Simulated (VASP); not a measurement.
# Al3Cu (Pm-3m) in VASP: further runs

Al3Cu is run at these levels: PBEsol; tasks: single point.

Program: VASP 6.6.1. These are calculated values, not measurements. Logs are shortened: lines on timing, memory, paths and dates and some standing lists are left out, and cuts for length are marked.

## Step 1: The cell of the first run

Symmetry: Pm-3m, No. 221, cubic system. The conventional cell has a = 3.969 Å, b = 3.969 Å, c = 3.969 Å, α = 90.00°, β = 90.00°, γ = 90.00°. Within 3.7 Å of Al (site symmetry 4/mmm) lie 8 Al at 2.81 Å and 4 Cu at 2.81 Å. Within 3.7 Å of Cu (site symmetry m-3m) lie 12 Al at 2.81 Å.

## Step 2: Single point, PBEsol (15.63 Å³/atom)

INCAR reads:

```
ALGO = Normal
EDIFF = 1E-7
ENCUT = 520
GGA = PS
ISIF = 2
ISMEAR = 0
LASPH = T
LCHARG = T
LELF = T
LREAL = F
LVHAR = T
LWAVE = F
NBANDS = 18
NELM = 80
PREC = Accurate
SIGMA = 0.1
```

KPOINTS reads:

```
k-points
0
Gamma
  12 12 12
```

POSCAR reads:

```
Al3Cu
1.0
    3.9686938215      0.0000000000      0.0000000000
    0.0000000000      3.9686938215      0.0000000000
    0.0000000000      0.0000000000      3.9686938215
Al Cu
3 1
Direct
    0.0000000000      0.5000000000      0.5000000000
    0.5000000000      0.0000000000      0.5000000000
    0.5000000000      0.5000000000      0.0000000000
    0.0000000000      0.0000000000      0.0000000000
```

Potentials or basis: VASP PAW PBE potentials, release 64 (Al, Cu).

The run is started by

```
> cat potpaw_PBE.64/Al/POTCAR potpaw_PBE.64/Cu/POTCAR > POTCAR
> mpirun -np 1 vasp_std > vasp.out
```

OUTCAR:

```text
EDIFF = 1E-7
   ENCUT = 520
   GGA = PS
   ISIF = 2
   ISMEAR = 0
   LASPH = T
   LREAL = F
   NELM = 80
   PREC = Accurate

 ion  position               nearest neighbor table
   1  0.000  0.500  0.500-   2 2.81   3 2.81   4 2.81   3 2.81   4 2.81   2 2.81   4 2.81   4 2.81
                             2 2.81   3 2.81   3 2.81   2 2.81
   2  0.500  0.000  0.500-   1 2.81   3 2.81   4 2.81   3 2.81   4 2.81   1 2.81   3 2.81   3 2.81
                             1 2.81   4 2.81   4 2.81   1 2.81
   3  0.500  0.500  0.000-   1 2.81   2 2.81   4 2.81   1 2.81   2 2.81   2 2.81   4 2.81   2 2.81
                             1 2.81   4 2.81   1 2.81   4 2.81
   4  0.000  0.000  0.000-   1 2.81   2 2.81   3 2.81   1 2.81   2 2.81   1 2.81   3 2.81   1 2.81
                             2 2.81   3 2.81   2 2.81   3 2.81

  LATTYP: Found a simple cubic cell.
 ALAT       =     3.9686938215

  Lattice vectors:

 A1 = (   3.9686938215,   0.0000000000,   0.0000000000)
 A2 = (   0.0000000000,   3.9686938215,   0.0000000000)
 A3 = (   0.0000000000,   0.0000000000,   3.9686938215)

Analysis of symmetry for initial positions (statically):
=====================================================================
 Subroutine PRICEL returns:
 Original cell was already a primitive cell.

 Routine SETGRP: Setting up the symmetry group for a
 simple cubic supercell.

 Subroutine GETGRP returns: Found 48 space group operations
 (whereof 48 operations were pure point group operations)
 out of a pool of 48 trial point group operations.

The static configuration has the point symmetry O_h .

Analysis of symmetry for dynamics (positions and initial velocities):
=====================================================================
 Subroutine PRICEL returns:
 Original cell was already a primitive cell.

 Routine SETGRP: Setting up the symmetry group for a
 simple cubic supercell.

 Subroutine GETGRP returns: Found 48 space group operations
 (whereof 48 operations were pure point group operations)
 out of a pool of 48 trial point group operations.

The dynamic configuration has the point symmetry O_h .

 Subroutine INISYM returns: Found 48 space group operations
 (whereof 48 operations are pure point group operations),
 and found     1 'primitive' translations

----------------------------------------------------------------------------------------

                                     Primitive cell

  volume of cell :      62.5090

  direct lattice vectors                    reciprocal lattice vectors
     3.968693822  0.000000000  0.000000000     0.251972071  0.000000000  0.000000000
     0.000000000  3.968693822  0.000000000     0.000000000  0.251972071  0.000000000
     0.000000000  0.000000000  3.968693822     0.000000000  0.000000000  0.251972071

  length of vectors
     3.968693822  3.968693822  3.968693822     0.251972071  0.251972071  0.251972071

  position of ions in fractional coordinates (direct lattice)
     0.000000000  0.500000000  0.500000000
     0.500000000  0.000000000  0.500000000
     0.500000000  0.500000000  0.000000000
     0.000000000  0.000000000  0.000000000

  ion indices of the primitive-cell ions
   primitive index   ion index
                 1           1
                 2           2
                 3           3
                 4           4

----------------------------------------------------------------------------------------

 KPOINTS: k-points

Automatic generation of k-mesh.
 Grid dimensions read from file:
 generate k-points for:   12   12   12

 Generating k-lattice:

  Cartesian coordinates                     Fractional coordinates (reciprocal lattice)
     0.020997673  0.000000000  0.000000000     0.083333333  0.000000000  0.000000000
     0.000000000  0.020997673  0.000000000     0.000000000  0.083333333  0.000000000
     0.000000000  0.000000000  0.020997673     0.000000000  0.000000000  0.083333333

  Length of vectors
     0.020997673  0.020997673  0.020997673

  Shift w.r.t. Gamma in fractional coordinates (k-lattice)
     0.000000000  0.000000000  0.000000000

 Subroutine IBZKPT returns following result:
 ===========================================

 Found     84 irreducible k-points:

 Following reciprocal coordinates:
            Coordinates               Weight
  0.000000  0.000000  0.000000      1.000000
  0.083333  0.000000  0.000000      6.000000
  0.166667  0.000000  0.000000      6.000000
  0.250000  0.000000  0.000000      6.000000
  0.333333  0.000000  0.000000      6.000000
  0.416667  0.000000  0.000000      6.000000
[... 16 lines left out ...]
  0.333333  0.333333  0.000000     12.000000
  0.416667  0.333333  0.000000     24.000000
 [... further k-points ...]
   k-points           NKPTS =     84   k-points in BZ     NKDIM =     84   number of bands    NBANDS=     18
   number of dos      NEDOS =    301   number of ions     NIONS =      4
   total plane-waves  NPLWV =  27000
   dimension x,y,z NGX =    30 NGY =   30 NGZ =   30
   dimension x,y,z NGXF=    60 NGYF=   60 NGZF=   60
   ions per type =               3   1
   NGX,Y,Z   is equivalent  to a cutoff of  12.57, 12.57, 12.57 a.u.
   NGXF,Y,Z  is equivalent  to a cutoff of  25.13, 25.13, 25.13 a.u.
 SYSTEM =  unknown system
   PREC   = accura    normal or accurate (medium, high low for compatibility)
   ISTART =      0    job   : 0-new  1-cont  2-samecut
   ICHARG =      2    charge: 1-file 2-atom 10-const
   ISPIN  =      1    spin polarized calculation?
   LNONCOLLINEAR =      F non collinear calculations
   LSORBIT =      F    spin-orbit coupling
   LASPH  =      T    aspherical Exc in radial PAW
   ENCUT  =  520.0 eV  38.22 Ry    6.18 a.u.   7.38  7.38  7.38*2*pi/ulx,y,z
   NELM   =     80;   NELMIN=  2; NELMDL= -5     # of ELM steps
   EDIFF  = 0.1E-06   stopping-criterion for ELM
   LREAL  =      F    real-space projection
   EDIFFG = 0.1E-05   stopping-criterion for IOM
   NSW    =      0    number of steps for IOM
   IBRION =     -1    ionic relax: 0-MD 1-quasi-New 2-CG
   NFREE  =      0    steps in history (QN), initial steepest desc. (CG)
   ISIF   =      2    stress and relaxation
   ISYM   =      2    0-nonsym 1-usesym 2-fastsym
   POTIM  = 0.5000    time-step for ionic-motion
   TEBEG  =    0.0;   TEEND  =   0.0 temperature during run
   PSTRESS=    0.0 pullay stress
   NELECT =      20.0000    total number of electrons
   NUPDOWN=      -1.0000    fix difference up-down
   EMIN   =  10.00;   EMAX   =-10.00  energy-range for DOS
   EFERMI =   0.00;   METHOD = LEGACY
   ISMEAR =     0;   SIGMA  =   0.10  broadening in eV -4-tet -1-fermi 0-gaus
   EFERMI_NEDOS =   21; number of points for ismear=-14 and -15
   IALGO  =     38    algorithm
   IMIX   =      4    mixing-type and parameters
     AMIX     =   0.40;   BMIX     =  1.00
     AMIX_MAG =   1.60;   BMIX_MAG =  1.00
  volume/ion in A,a.u.               =      15.63       105.46
  Fermi-wavevector in a.u.,A,eV,Ry     =   1.119706  2.115937 17.058181  1.253741
  Thomas-Fermi vector in A             =   2.256347
   LORBIT       =      0    0 simple, 1 ext, 2 COOP (PROOUT), +10 PAW based schemes
   GGA     = PS    functional components
   LHFCALC =     F    Hartree Fock is set to
   AEXX    =    0.0000 exact exchange contribution
   IVDW    =     0    specifies the selected vdW correction
   LEPSILON=     F    determine dielectric tensor
   LRPA    =     F    only Hartree local field effects (RPA)
 non-spin polarized calculation
 Gauss-broadening in eV      SIGMA  =   0.10
  energy-cutoff  :      520.00
  volume of cell :       62.51
 maximum number of plane-waves:      1743
 NGX is ok and might be reduce to    30

 number of electron      20.0000034 magnetization

 Free energy of the ion-electron system (eV)
  ---------------------------------------------------
  ext. energy  EPLUGINS =         0.00000000
  ---------------------------------------------------
  free energy    TOTEN  =       -16.66729444 eV

  energy without entropy =      -16.66186950  energy(sigma->0) =      -16.66458197

 E-fermi :   7.7943     XC(G=0): -10.6921

 val. band max:        7.7440832229   @ k =   0.5000   0.1667   0.0833
 cond. band min:       7.7950609927   @ k =   0.3333   0.3333   0.0000
 fundamental gap:      0.0509777698
 Fermi energy:         7.7942920186

 k-point     1 :       0.0000    0.0000    0.0000
  band No.  band energies     occupation
      1      -3.0886      2.00000
      2       3.6708      2.00000
      3       3.6708      2.00000
      4       4.3622      2.00000
      5       4.3622      2.00000
      6       4.3622      2.00000
[... 10 lines left out ...]
     17      14.6848      0.00000
     18      14.6848      0.00000

 k-point     2 :       0.0833    0.0000    0.0000
  band No.  band energies     occupation
      1      -3.0232      2.00000
      2       3.5351      2.00000
      3       3.6861      2.00000
      4       4.3199      2.00000
      5       4.3199      2.00000
      6       4.3642      2.00000
[... 10 lines left out ...]
     17      14.5597      0.00000
     18      14.6917      0.00000

 k-point     3 :       0.1667    0.0000    0.0000
  band No.  band energies     occupation
      1      -2.8273      2.00000
      2       2.9443      2.00000
      3       3.7284      2.00000
      4       4.2263      2.00000
      5       4.2263      2.00000
      6       4.3698      2.00000
[... 10 lines left out ...]
     17      14.7313      0.00000
     18      14.7363      0.00000

 k-point     4 :       0.2500    0.0000    0.0000
  band No.  band energies     occupation
      1      -2.5026      2.00000
      2       1.9980      2.00000
      3       3.7870      2.00000
      4       4.1288      2.00000
      5       4.1288      2.00000
      6       4.3774      2.00000
[... 375 lines left out ...]
      4       3.7228      2.00000
      5       4.0632      2.00000
      6       4.2578      2.00000
[... 10 lines left out ...]
     17      14.1149      0.00000
     18      14.2896      0.00000

 k-point    23 :       0.3333    0.3333    0.0000
  band No.  band energies     occupation
      1      -1.0429      2.00000
      2       1.8735      2.00000
      3       1.9742      2.00000
      4       3.8052      2.00000
      5       4.1261      2.00000
      6       4.1994      2.00000
[... 10 lines left out ...]
     17      14.2441      0.00000
     18      14.5112      0.00000

 k-point    24 :       0.4167    0.3333    0.0000
  band No.  band energies     occupation
      1      -0.5028      2.00000
      2       1.0854      2.00000
      3       2.3705      2.00000
      4       3.5338      2.00000
      5       4.1128      2.00000
      6       4.1940      2.00000
[... 10 lines left out ...]
     17      14.4144      0.00000
     18      14.7563      0.00000

 [... further k-points ...]

------------------------ aborting loop because EDIFF is reached ----------------------------------------

  FORCE on cell =-STRESS in cart. coord.  units (eV):
  Direction    XX          YY          ZZ          XY          YZ          ZX
  --------------------------------------------------------------------------------------
  -------------------------------------------------------------------------------------
  Total       -1.9623387     -1.9623387     -1.9623387      0.0000000     -0.0000000     -0.0000000
  in kB      -50.2969628    -50.2969628    -50.2969628      0.0000000     -0.0000000     -0.0000000
  external PRESSURE =     -50.2969628 kB  Pullay stress =       0.0000000 kB

 VOLUME and BASIS-vectors are now :
 -----------------------------------------------------------------------------
  energy-cutoff  :      520.00
  volume of cell :       62.51
      direct lattice vectors                 reciprocal lattice vectors
     3.968693822  0.000000000  0.000000000     0.251972071  0.000000000  0.000000000
     0.000000000  3.968693822  0.000000000     0.000000000  0.251972071  0.000000000
     0.000000000  0.000000000  3.968693822     0.000000000  0.000000000  0.251972071

 POSITION                                       TOTAL-FORCE (eV/Angst)
 -----------------------------------------------------------------------------------
      0.00000      1.98435      1.98435         0.000000      0.000000      0.000000
      1.98435      0.00000      1.98435         0.000000      0.000000      0.000000
      1.98435      1.98435      0.00000         0.000000      0.000000      0.000000
      0.00000      0.00000      0.00000         0.000000      0.000000      0.000000
 -----------------------------------------------------------------------------------
    total drift:                                0.000000     -0.000000      0.000000

  FREE ENERGIE OF THE ION-ELECTRON SYSTEM (eV)
  ---------------------------------------------------
  free  energy   TOTEN  =       -16.6672944411 eV

  energy  without entropy=      -16.6618695040  energy(sigma->0) =      -16.66458197
```

Run time: 78 s. Hardware: 1 thread of Intel Xeon Platinum 8375C at 2.90GHz (Ice Lake), shared host; peak memory 0.23 GiB.

Results:

| Property | Result |
| --- | --- |
| Free energy | -16.6673 eV |
| Pressure | -5.0 GPa |
| Band gap on the k mesh | zero (bands 10 and 11 overlap by 4.14 eV) |

Levels at points of the mesh, in eV from the Fermi level:
```tsv
k point	band 6	band 7	band 8	band 9	band 10	band 11	band 12	band 13	band 14	band 15
(0.00, 0.00, 0.00)	-3.43	-2.32	-2.32	-2.32	-0.52	0.34	0.34	6.17	6.17	6.17
(0.50, 0.00, 0.00)	-3.40	-3.25	0.29	0.29	0.29	0.29	0.80	1.62	2.27	3.00
(0.50, 0.50, 0.00)	-3.65	-3.25	-3.17	-2.94	1.32	2.86	2.86	3.31	3.59	3.59
(0.50, 0.50, 0.50)	-3.82	-3.82	-3.24	-3.24	-2.36	-1.91	-1.91	-1.91	11.94	11.94
```

Caveat: the cell stands under tension; the PAW data sets were made with another functional, which shifts forces and pressure a little.

## Step 3: Single point, PBEsol (16.22 Å³/atom)

This run uses another cell than the first one, of 16.22 Å³/atom.

INCAR reads:

```
SYSTEM = Al3Cu
PREC = Accurate
ENCUT = 520
EDIFF = 1E-6
ISMEAR = 0
SIGMA = 0.1
LREAL = .FALSE.
LASPH = .TRUE.
NELM = 80
ALGO = Normal
ISIF = 2
LWAVE = .FALSE.
LCHARG = .FALSE.
GGA = PS
NBANDS = 18
```

KPOINTS reads:

```
Automatic mesh
0
G
  12 12 12
  0 0 0
```

POSCAR reads:

```
Al3Cu
1.0
    4.0179994074      0.0000000000      0.0000000000
    0.0000000000      4.0179994074      0.0000000000
    0.0000000000      0.0000000000      4.0179994074
Al Cu
3 1
Direct
    0.0000000000      0.5000000000      0.5000000000
    0.5000000000      0.0000000000      0.5000000000
    0.5000000000      0.5000000000      0.0000000000
    0.0000000000      0.0000000000      0.0000000000
```

Potentials or basis: VASP PAW PBE potentials, release 64 (Al, Cu).

The run is started by

```
> cat potpaw_PBE.64/Al/POTCAR potpaw_PBE.64/Cu/POTCAR > POTCAR
> mpirun -np 1 vasp_std > vasp.out
```

Wall time 81 s (1 thread of Intel Xeon Platinum 8375C at 2.90GHz (Ice Lake), shared host); peak memory 0.23 GiB.

The run converged. Its results:

| Item | Value |
| --- | --- |
| Free energy | -16.5740 eV |
| Pressure | -7.7 GPa |
| Band gap on the k mesh | zero (bands 10 and 11 overlap by 4.15 eV) |

Levels at points of the mesh, in eV from the Fermi level:
| k point | band 6 | band 7 | band 8 | band 9 | band 10 | band 11 | band 12 | band 13 | band 14 | band 15 |
| --- | --- | --- | --- | --- | --- | --- | --- | --- | --- | --- |
| (0.00, 0.00, 0.00) | -3.31 | -2.24 | -2.24 | -2.24 | -0.46 | 0.24 | 0.24 | 5.98 | 5.98 | 5.98 |
| (0.50, 0.00, 0.00) | -3.28 | -3.14 | 0.28 | 0.28 | 0.32 | 0.32 | 0.86 | 1.39 | 2.23 | 2.79 |
| (0.50, 0.50, 0.00) | -3.52 | -3.14 | -3.07 | -2.85 | 1.32 | 2.78 | 2.78 | 3.31 | 3.46 | 3.48 |
| (0.50, 0.50, 0.50) | -3.68 | -3.68 | -3.13 | -3.13 | -2.28 | -1.91 | -1.91 | -1.91 | 11.58 | 11.58 |

Caveat: the cell stands under tension; the PAW data sets were made with another functional, which shifts forces and pressure a little.

## Step 4: Single point, PBEsol

This run uses another cell than the first one, of 15.11 Å³/atom.

INCAR reads:

```
SYSTEM = Al3Cu
PREC     = Accurate       ! precision mode
ENCUT    = 600            ! plane-wave cutoff, eV
EDIFF    = 1E-6           ! SCF threshold, eV
ISMEAR   = 0              ! smearing method
SIGMA    = 0.1            ! smearing width, eV
LREAL    = .FALSE.        ! projectors in reciprocal space
LASPH    = .TRUE.         ! aspherical terms in the spheres
NELM     = 120            ! most SCF steps
ALGO     = Normal         ! electronic algorithm
ISIF     = 2              ! what is computed and relaxed
LWAVE    = .FALSE.        ! write WAVECAR
LCHARG   = .FALSE.        ! write CHGCAR
GGA      = PS             ! functional
NBANDS   = 18             ! bands
GGA_COMPAT= .FALSE.
```

KPOINTS reads:

```
Automatic mesh
0
G
  6 6 6
  0 0 0
```

POSCAR reads:

```
Al3Cu
1.0
    3.9241510000      0.0000000000      0.0000000000
    0.0000000000      3.9241510000      0.0000000000
    0.0000000000      0.0000000000      3.9241510000
Al Cu
3 1
Direct
    0.0000000000      0.5000000000      0.5000000000
    0.5000000000      0.0000000000      0.5000000000
    0.5000000000      0.5000000000      0.0000000000
    0.0000000000      0.0000000000      0.0000000000
```

The run is started by

```
> cat potpaw_PBE.64/Al/POTCAR potpaw_PBE.64/Cu/POTCAR > POTCAR
> mpirun -np 1 vasp_std > vasp.out
```

It took 15 s on 1 thread of Intel Xeon 8481C, shared host; peak memory 0.18 GiB.

Results (log left out):

```
Free energy            : -16.6728 eV
Pressure               : -2.4 GPa
Band gap on the k mesh : zero (bands 10 and 11 overlap by 4.13 eV)
```

Levels at points of the mesh, in eV from the Fermi level:
```csv
k point,band 7,band 8,band 9,band 10,band 11,band 12,band 13,band 14
"(0.00, 0.00, 0.00)",-2.43,-2.43,-2.43,-0.60,0.39,0.39,6.31,6.31
"(0.50, 0.00, 0.00)",-3.39,0.22,0.22,0.27,0.27,0.70,1.79,2.26
"(0.50, 0.50, 0.00)",-3.39,-3.32,-3.07,1.29,2.89,2.89,3.27,3.65
"(0.50, 0.50, 0.50)",-3.98,-3.39,-3.39,-2.48,-1.95,-1.95,-1.95,12.07
```

Caveat: the PAW data sets were made with another functional, which shifts forces and pressure a little.

## Step 5: Overview

```tsv
cell	k mesh	cutoff (eV)	gap on the mesh (eV)	pressure (GPa)
a = 3.969 Å, 4 atoms	12 × 12 × 12	520	none	-5.0
a = 4.018 Å, 4 atoms	12 × 12 × 12	520	none	-7.7
a = 3.924 Å, 4 atoms	6 × 6 × 6	600	none	-2.4
```

Alike in all rows: task single point; level PBEsol; potentials or basis VASP PAW PBE potentials, release 64 (Al, Cu); no spin polarisation; smearing gaussian 0.1 eV.

Caveats: the PAW data sets were made with another functional, which shifts forces and pressure a little; the cell stands under tension (at least some runs).

Absolute energies hang on the potentials; compare differences alone.

The gap in the log of VASP goes by the Fermi energy; the results here count the filled bands.